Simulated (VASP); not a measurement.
Write the native input for VASP 6.6.1 that does the following.

* Task: single point
* Functional: PBE
* Potentials or basis: VASP PAW PBE potentials, release 64 (Pr, F)
* Cutoff: 800 eV
* k mesh: 4 × 4 × 4
* Occupations: gaussian, width 0.1 eV
* Spin: no spin polarisation
* Dipole correction: no
* Second try: not_converged
* Further INCAR settings: ALGO = All; EDIFF = 1e-06; NBANDS = 32

The structure of Pr2F3 lies in POSCAR:

```
Pr2F3
1.0
    3.3753381107      0.0000000000      0.0000000000
    0.0000000000      3.3753381107      0.0000000000
    0.0000000000      0.0000000000      7.8307630450
Pr F
2 3
Direct
    0.5000000000      0.5000000000      0.2210611883
    0.5000000000      0.5000000000      0.7789388117
    0.0000000000      0.0000000000      0.3260420143
    0.0000000000      0.0000000000      0.6739579857
    0.0000000000      0.0000000000      0.0000000000
```

The cell was generated, and may not be a known phase.

The input as run:

INCAR

```
PREC = Accurate ; ENCUT = 800
EDIFF = 1E-6 ; ISMEAR = 0
SIGMA = 0.1 ; LREAL = F
LASPH = T ; NELM = 300
ALGO = All ; ISIF = 2
LWAVE = F ; LCHARG = F
GGA = PE ; NBANDS = 32
GGA_COMPAT = F ; LMAXMIX = 6
ISEARCH = 1 ; KPAR = 4
```

KPOINTS

```
Automatic mesh
0
Gamma
  4 4 4
```

Potentials or basis: VASP PAW PBE potentials, release 64 (Pr, F).

Run with:

```console
$ cat potpaw_PBE.64/Pr/POTCAR potpaw_PBE.64/F/POTCAR > POTCAR
$ mpirun -np 4 vasp_std > vasp.out
```

Results of the run:

```
Pressure               : -4.1 GPa
Largest force          : 0.262 eV/Å
Band gap on the k mesh : zero (an odd number of electrons rules out a gap without spin polarisation)
```

Caveat: the k points lie up to 0.47 Å⁻¹ apart, too coarse for converged energies and pressures of a metal; spin-orbit coupling is left out, which moves the levels of the heavy elements; an odd number of electrons without spin polarisation forces a metal; a magnetic or distorted state may lie lower; the run has no spin polarisation; semilocal functionals describe open f shells poorly, which spoils levels, moments and volumes.

Wall time 5.8 min on 4 MPI ranks on Intel(R) Xeon(R) Platinum 8259CL CPU @ 2.50GHz (Skylake/Cascade Lake), on a shared host, peak memory 0.38 GiB a rank.
